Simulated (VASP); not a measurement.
Input of a VASP 6.6.1 run:

INCAR

```
PREC = Accurate
ENCUT = 600
EDIFF = 1E-6
ISMEAR = 0
SIGMA = 0.01
LREAL = False
LASPH = True
NELM = 120
ALGO = Normal
ISIF = 2
LWAVE = False
LCHARG = False
GGA = PE
NBANDS = 15
GGA_COMPAT = False
```

Contents of KPOINTS:

```
Automatic mesh
0
Gamma
  8 8 8
```

POSCAR

```
YN
1.0
    0.0000000000      2.6337218759      2.6337218759
    2.6337218759      0.0000000000      2.6337218759
    2.6337218759      2.6337218759      0.0000000000
Y N
1 1
Direct
    0.0000000000      0.0000000000      0.0000000000
    0.2500000000      0.2500000000      0.2500000000
```

Potentials or basis: VASP PAW PBE potentials, release 64 (Y_sv, N).

Run with:

```sh
$ cat potpaw_PBE.64/Y_sv/POTCAR potpaw_PBE.64/N/POTCAR > POTCAR
$ mpirun -np 1 vasp_std > vasp.out
```

(1) What does it give for the pressure?

(2) Estimate the band gap on the k mesh.

Answers

(1) 0.5 GPa.

(2) 2.06 eV (least direct gap 2.21 eV).

Caveat: the structure was generated, so it needn't be the stable form of YN.

Run time: the PBE single point behind this (2 atoms in its input) took 49 s of wall time on one MPI rank of AMD EPYC 7R13. The host was shared with other jobs.
